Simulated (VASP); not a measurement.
# CSO: single point with LDA

The system is CSO.

```
C S O
1.0
     3.21164    1.85424    2.02352
    -3.21164    1.85424    2.02352
     0.00000   -3.70848    2.02352
C S O
1 1 1
Direct
  0.79770 0.79770 0.79770
  0.54100 0.54100 0.54100
  0.99149 0.99149 0.99149
```

This cell differs from its parent crystal: strain -0.025 along x and y, +0.000 along z.

```
Program                : VASP 6.6.1
Task                   : single point
Functional             : LDA
Potentials or basis    : VASP PAW LDA potentials, release 64 (C, S, O)
Cutoff                 : 600 eV
k mesh                 : 6 × 6 × 6
Occupations            : gaussian, width 0.05 eV
Spin                   : no spin polarisation
Dipole correction      : no
Further INCAR settings : ALGO = Normal; EDIFF = 1e-06; NBANDS = 15
```

* Pressure: -2.3 GPa
* Largest force: 0.704 eV/Å
* Band gap on the k mesh: 4.74 eV (least direct gap 4.90 eV)

Forces in eV/Å, atoms in the order of the input:
```
C    0.000  0.000  0.257
S    0.000  0.000  0.447
O    0.000  0.000 -0.704
```

Stress tensor (GPa, compression positive):
```
-1.08  0.00  0.00
 0.00 -1.08  0.00
 0.00  0.00 -4.85
```

Levels at points of the mesh, in eV from the valence-band top:
| k point | band 6 | band 7 | band 8 | band 9 | band 10 | band 11 |
| --- | --- | --- | --- | --- | --- | --- |
| (0.00, 0.00, 0.00) | -4.02 | -0.18 | -0.18 | 4.81 | 4.81 | 5.33 |
| (0.50, 0.00, 0.00) | -4.17 | -0.51 | 0.00 | 4.90 | 5.42 | 7.81 |
| (0.50, 0.50, 0.00) | -4.11 | -0.20 | -0.18 | 4.83 | 5.22 | 6.91 |
| (0.50, 0.50, 0.50) | -4.51 | -0.57 | -0.57 | 5.65 | 5.65 | 7.39 |

It took 26 s on 1 thread of Intel(R) Xeon(R) Processor (Emerald Rapids), on a shared host, peak memory 0.19 GiB.

Caveat: the cell differs from its parent crystal (strain -0.025 along x and y, +0.000 along z). A k mesh can miss the band edges.
